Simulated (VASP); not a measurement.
# Sr (Pm-3m) in VASP: further runs

Sr is run at these levels: PBE; tasks: single point.

Everything below comes from runs of VASP 6.6.1. Logs are shortened: lines on timing, memory, paths and dates and some standing lists are left out, and cuts for length are marked.

**1. The cell of the first run**

It takes space group Pm-3m (No. 221, cubic). Conventional cell: a = 3.774 Å, b = 3.774 Å, c = 3.774 Å, α = 90.00°, β = 90.00°, γ = 90.00°. Within 5.0 Å of Sr (site symmetry m-3m) lie 6 Sr at 3.77 Å.

This isn't the form of Sr at room conditions, which is fcc.

**2. Single point, PBE (53.74 Å³/atom)**

Input file INCAR:

```
PREC = Accurate
ENCUT = 520
EDIFF = 1E-6
ISMEAR = -1
SIGMA = 0.05
LREAL = F
LASPH = T
NELM = 100
ALGO = Normal
ISIF = 2
LWAVE = F
LCHARG = T
GGA = PE
LELF = T
LVHAR = T
NBANDS = 11
```

Input file KPOINTS:

```
Automatic mesh
0
Gamma
  13 13 13
```

Input file POSCAR:

```
Sr
1.0
    3.7737508516      0.0000000000      0.0000000000
    0.0000000000      3.7737508516      0.0000000000
    0.0000000000      0.0000000000      3.7737508516
Sr
1
Direct
    0.0000000000      0.0000000000      0.0000000000
```

Potentials or basis: VASP PAW PBE potentials, release 64 (Sr_sv).

On the command line:

```
> cat potpaw_PBE.64/Sr_sv/POTCAR > POTCAR
> mpirun -np 1 vasp_std > vasp.out
```

OUTCAR:

```text
PREC = Accurate
   ENCUT = 520
   EDIFF = 1E-6
   ISMEAR = -1
   LREAL = F
   LASPH = T
   NELM = 100
   ISIF = 2
   GGA = PE

 ion  position               nearest neighbor table
   1  0.000  0.000  0.000-

  LATTYP: Found a simple cubic cell.
 ALAT       =     3.7737508516

  Lattice vectors:

 A1 = (   3.7737508516,   0.0000000000,   0.0000000000)
 A2 = (   0.0000000000,   3.7737508516,   0.0000000000)
 A3 = (   0.0000000000,   0.0000000000,   3.7737508516)

Analysis of symmetry for initial positions (statically):
=====================================================================
 Subroutine PRICEL returns:
 Original cell was already a primitive cell.

 Routine SETGRP: Setting up the symmetry group for a
 simple cubic supercell.

 Subroutine GETGRP returns: Found 48 space group operations
 (whereof 48 operations were pure point group operations)
 out of a pool of 48 trial point group operations.

The static configuration has the point symmetry O_h .

Analysis of symmetry for dynamics (positions and initial velocities):
=====================================================================
 Subroutine PRICEL returns:
 Original cell was already a primitive cell.

 Routine SETGRP: Setting up the symmetry group for a
 simple cubic supercell.

 Subroutine GETGRP returns: Found 48 space group operations
 (whereof 48 operations were pure point group operations)
 out of a pool of 48 trial point group operations.

The dynamic configuration has the point symmetry O_h .

 Subroutine INISYM returns: Found 48 space group operations
 (whereof 48 operations are pure point group operations),
 and found     1 'primitive' translations

----------------------------------------------------------------------------------------

                                     Primitive cell

  volume of cell :      53.7427

  direct lattice vectors                    reciprocal lattice vectors
     3.773750852  0.000000000  0.000000000     0.264988347  0.000000000  0.000000000
     0.000000000  3.773750852  0.000000000     0.000000000  0.264988347  0.000000000
     0.000000000  0.000000000  3.773750852     0.000000000  0.000000000  0.264988347

  length of vectors
     3.773750852  3.773750852  3.773750852     0.264988347  0.264988347  0.264988347

  position of ions in fractional coordinates (direct lattice)
     0.000000000  0.000000000  0.000000000

  ion indices of the primitive-cell ions
   primitive index   ion index
                 1           1

----------------------------------------------------------------------------------------

 KPOINTS: Automatic mesh

Automatic generation of k-mesh.
 Grid dimensions read from file:
 generate k-points for:   13   13   13

 Generating k-lattice:

  Cartesian coordinates                     Fractional coordinates (reciprocal lattice)
     0.020383719  0.000000000  0.000000000     0.076923077  0.000000000  0.000000000
     0.000000000  0.020383719  0.000000000     0.000000000  0.076923077  0.000000000
     0.000000000  0.000000000  0.020383719     0.000000000  0.000000000  0.076923077

  Length of vectors
     0.020383719  0.020383719  0.020383719

  Shift w.r.t. Gamma in fractional coordinates (k-lattice)
     0.000000000  0.000000000  0.000000000

 Subroutine IBZKPT returns following result:
 ===========================================

 Found     84 irreducible k-points:

 Following reciprocal coordinates:
            Coordinates               Weight
  0.000000  0.000000  0.000000      1.000000
  0.076923  0.000000  0.000000      6.000000
  0.153846  0.000000  0.000000      6.000000
  0.230769  0.000000  0.000000      6.000000
  0.307692  0.000000  0.000000      6.000000
  0.384615  0.000000  0.000000      6.000000
[... 16 lines left out ...]
  0.307692  0.307692  0.000000     12.000000
  0.384615  0.307692  0.000000     24.000000
 [... further k-points ...]
   k-points           NKPTS =     84   k-points in BZ     NKDIM =     84   number of bands    NBANDS=     11
   number of dos      NEDOS =    301   number of ions     NIONS =      1
   total plane-waves  NPLWV =  21952
   dimension x,y,z NGX =    28 NGY =   28 NGZ =   28
   dimension x,y,z NGXF=    56 NGYF=   56 NGZF=   56
   ions per type =               1
   NGX,Y,Z   is equivalent  to a cutoff of  12.33, 12.33, 12.33 a.u.
   NGXF,Y,Z  is equivalent  to a cutoff of  24.67, 24.67, 24.67 a.u.
 SYSTEM =  unknown system
   PREC   = accura    normal or accurate (medium, high low for compatibility)
   ISTART =      0    job   : 0-new  1-cont  2-samecut
   ICHARG =      2    charge: 1-file 2-atom 10-const
   ISPIN  =      1    spin polarized calculation?
   LNONCOLLINEAR =      F non collinear calculations
   LSORBIT =      F    spin-orbit coupling
   LASPH  =      T    aspherical Exc in radial PAW
   ENCUT  =  520.0 eV  38.22 Ry    6.18 a.u.   7.02  7.02  7.02*2*pi/ulx,y,z
   NELM   =    100;   NELMIN=  2; NELMDL= -5     # of ELM steps
   EDIFF  = 0.1E-05   stopping-criterion for ELM
   LREAL  =      F    real-space projection
   EDIFFG = 0.1E-04   stopping-criterion for IOM
   NSW    =      0    number of steps for IOM
   IBRION =     -1    ionic relax: 0-MD 1-quasi-New 2-CG
   NFREE  =      0    steps in history (QN), initial steepest desc. (CG)
   ISIF   =      2    stress and relaxation
   ISYM   =      2    0-nonsym 1-usesym 2-fastsym
   POTIM  = 0.5000    time-step for ionic-motion
   TEBEG  =    0.0;   TEEND  =   0.0 temperature during run
   PSTRESS=    0.0 pullay stress
   NELECT =      10.0000    total number of electrons
   NUPDOWN=      -1.0000    fix difference up-down
   EMIN   =  10.00;   EMAX   =-10.00  energy-range for DOS
   EFERMI =   0.00;   METHOD = LEGACY
   ISMEAR =    -1;   SIGMA  =   0.05  broadening in eV -4-tet -1-fermi 0-gaus
   EFERMI_NEDOS =   21; number of points for ismear=-14 and -15
   IALGO  =     38    algorithm
   IMIX   =      4    mixing-type and parameters
     AMIX     =   0.40;   BMIX     =  1.00
     AMIX_MAG =   1.60;   BMIX_MAG =  1.00
  volume/ion in A,a.u.               =      53.74       362.67
  Fermi-wavevector in a.u.,A,eV,Ry     =   0.934620  1.766175 11.884880  0.873514
  Thomas-Fermi vector in A             =   2.061443
   LORBIT       =      0    0 simple, 1 ext, 2 COOP (PROOUT), +10 PAW based schemes
   GGA     = PE    functional components
   LHFCALC =     F    Hartree Fock is set to
   AEXX    =    0.0000 exact exchange contribution
   IVDW    =     0    specifies the selected vdW correction
   LEPSILON=     F    determine dielectric tensor
   LRPA    =     F    only Hartree local field effects (RPA)
 non-spin polarized calculation
  energy-cutoff  :      520.00
  volume of cell :       53.74
 maximum number of plane-waves:      1464
   NGX = 15   NGY = 15   NGZ = 15

 number of electron       9.9999999 magnetization

 number of electron      10.0000000 magnetization

 Free energy of the ion-electron system (eV)
  ---------------------------------------------------
  ext. energy  EPLUGINS =         0.00000000
  ---------------------------------------------------
  free energy    TOTEN  =        -1.24932238 eV

  energy without entropy =       -1.23796137  energy(sigma->0) =       -1.24364187

 E-fermi :   1.4992     XC(G=0):  -7.4051

 val. band max:        1.4980926053   @ k =   0.4615   0.2308   0.0769
 cond. band min:       1.5185549295   @ k =   0.4615   0.1538   0.1538
 fundamental gap:      0.0204623242
 Fermi energy:         1.4992002763

 k-point     1 :       0.0000    0.0000    0.0000
  band No.  band energies     occupation
      1     -35.2411      2.00000
      2     -17.0735      2.00000
      3     -17.0735      2.00000
      4     -17.0735      2.00000
      5      -1.9572      2.00000
      6       2.2147      0.00000
      7       2.2147      0.00000
      8       6.6715      0.00000
      9       6.6715      0.00000
     10       6.6715      0.00000
     11       9.2321      0.00000

 k-point     2 :       0.0769    0.0000    0.0000
  band No.  band energies     occupation
      1     -35.2398      2.00000
      2     -17.0935      2.00000
      3     -17.0719      2.00000
      4     -17.0719      2.00000
      5      -1.8750      2.00000
      6       2.2441      0.00000
      7       2.2591      0.00000
      8       6.4657      0.00000
      9       6.4657      0.00000
     10       6.6829      0.00000
     11       8.8023      0.00000

 k-point     3 :       0.1538    0.0000    0.0000
  band No.  band energies     occupation
      1     -35.2361      2.00000
      2     -17.1484      2.00000
      3     -17.0672      2.00000
      4     -17.0672      2.00000
      5      -1.6364      2.00000
      6       2.3280      0.00000
      7       2.3594      0.00000
      8       6.0212      0.00000
      9       6.0212      0.00000
     10       6.7146      0.00000
     11       8.0438      0.00000

 k-point     4 :       0.2308    0.0000    0.0000
  band No.  band energies     occupation
      1     -35.2309      2.00000
      2     -17.2246      2.00000
      3     -17.0606      2.00000
      4     -17.0606      2.00000
      5      -1.2628      2.00000
      6       2.4121      0.00000
      7       2.4534      0.00000
      8       5.5504      0.00000
      9       5.5504      0.00000
     10       6.7600      0.00000
     11       7.4688      0.00000
[... 239 lines left out ...]
 k-point    22 :       0.4615    0.2308    0.0000
  band No.  band energies     occupation
      1     -35.2084      2.00000
      2     -17.3850      2.00000
      3     -17.1884      2.00000
      4     -17.0322      2.00000
      5       0.8811      1.99999
      6       1.4439      1.50260
      7       3.3037      0.00000
      8       4.2233      0.00000
      9       4.9109      0.00000
     10       5.9606      0.00000
     11       8.0177      0.00000

 k-point    23 :       0.3077    0.3077    0.0000
  band No.  band energies     occupation
      1     -35.2101      2.00000
      2     -17.2808      2.00000
      3     -17.2725      2.00000
      4     -17.0343      2.00000
      5       0.2379      2.00000
      6       2.2132      0.00000
      7       3.3377      0.00000
      8       4.0311      0.00000
      9       5.3155      0.00000
     10       5.5782      0.00000
     11       8.1070      0.00000

 k-point    24 :       0.3846    0.3077    0.0000
  band No.  band energies     occupation
      1     -35.2056      2.00000
      2     -17.3394      2.00000
      3     -17.2686      2.00000
      4     -17.0287      2.00000
      5       0.6580      2.00000
      6       1.9500      0.00024
      7       3.5062      0.00000
      8       4.0625      0.00000
      9       5.1481      0.00000
     10       5.5559      0.00000
     11       7.9701      0.00000

 [... further k-points ...]

------------------------ aborting loop because EDIFF is reached ----------------------------------------

  FORCE on cell =-STRESS in cart. coord.  units (eV):
  Direction    XX          YY          ZZ          XY          YZ          ZX
  --------------------------------------------------------------------------------------
  -------------------------------------------------------------------------------------
  Total        0.1660466      0.1660466      0.1660466      0.0000000      0.0000000     -0.0000000
  in kB        4.9501802      4.9501802      4.9501802      0.0000000      0.0000000     -0.0000000
  external PRESSURE =       4.9501802 kB  Pullay stress =       0.0000000 kB

 VOLUME and BASIS-vectors are now :
 -----------------------------------------------------------------------------
  energy-cutoff  :      520.00
  volume of cell :       53.74
      direct lattice vectors                 reciprocal lattice vectors
     3.773750852  0.000000000  0.000000000     0.264988347  0.000000000  0.000000000
     0.000000000  3.773750852  0.000000000     0.000000000  0.264988347  0.000000000
     0.000000000  0.000000000  3.773750852     0.000000000  0.000000000  0.264988347

 POSITION                                       TOTAL-FORCE (eV/Angst)
 -----------------------------------------------------------------------------------
      0.00000      0.00000      0.00000         0.000000      0.000000      0.000000
 -----------------------------------------------------------------------------------
    total drift:                                0.000000      0.000000     -0.000000

  FREE ENERGIE OF THE ION-ELECTRON SYSTEM (eV)
  ---------------------------------------------------
  free  energy   TOTEN  =        -1.2493223835 eV

  energy  without entropy=       -1.2379613660  energy(sigma->0) =       -1.24364187
```

Wall time 22 s (1 thread of AMD EPYC 7R13 (Zen 3), shared host); peak memory 0.16 GiB.

Results:

* Free energy: -1.2493 eV
* Pressure: 0.5 GPa
* Band gap on the k mesh: zero (bands 5 and 6 overlap by 0.53 eV)

[end of part 1 of 2]

The gap in the log of VASP goes by the Fermi energy; the results here count the filled bands.